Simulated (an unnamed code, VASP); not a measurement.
**CdTe: VASP beside the unnamed code**

```
CELL_PARAMETERS angstrom
9.21587 0.00000 0.00000
0.00000 6.51660 0.00000
0.00000 0.00000 23.13443
ATOMIC_POSITIONS crystal
Cd 0.25000 0.50000 0.34580
Cd 0.75000 0.50000 0.34580
Cd 0.49856 0.05673 0.45487
Cd 0.99870 0.05587 0.45466
Cd 0.74187 0.49901 0.52245
Cd 0.24274 0.49891 0.52258
Te 0.50000 0.25000 0.34580
Te 0.00000 0.25000 0.34580
Te 0.74903 0.79959 0.43625
Te 0.24937 0.79936 0.43631
Te 0.99582 0.28239 0.55718
Te 0.49609 0.28097 0.55772
```

Alike in both runs: task single point; functional PBE; dispersion D3(BJ); k mesh 2 × 3 × 1; occupations gaussian, width 0.05 eV; no spin polarisation.

|  | VASP | unnamed code |
| --- | --- | --- |
| version | VASP 6.6.1 | unnamed code |
| potentials or method | VASP PAW PBE potentials, release 64 (Cd, Te) | scalar-relativistic, plane waves, PAW |
| plane-wave cutoff (eV) | 400 | 420 |
| valence electrons in the cell | 108 | 216 |

The unnamed code gave:

- gap on the k mesh at the Fermi level (eV): 1.09
- least direct gap on the mesh (eV): 1.09
- rms of the force components (eV/Å): 0.271

Problem. What did VASP give for the same quantities?

Solution. gap on the k mesh at the Fermi level (eV): 1.08; least direct gap on the mesh (eV): 1.08; rms of the force components (eV/Å): 0.271.

VASP's potentials hold 108 valence electrons a cell and the unnamed code's 216, so a difference there can come from the potentials and not from the codes.

Spin-orbit coupling is off throughout.

Time and hardware:

- unnamed code: 34 s of wall time on 4 threads of an Arm Neoverse V1, started by `dft run input.yaml --threads 4 --pin off --max-ram 10240MiB --backend cpu --events-out ev --progress --plain --runs-dir out`.

Each run was timed once on a shared host, so it is rough. A time includes anything else that the run computed. The unnamed code was a development build. These times show the scale of the cost.
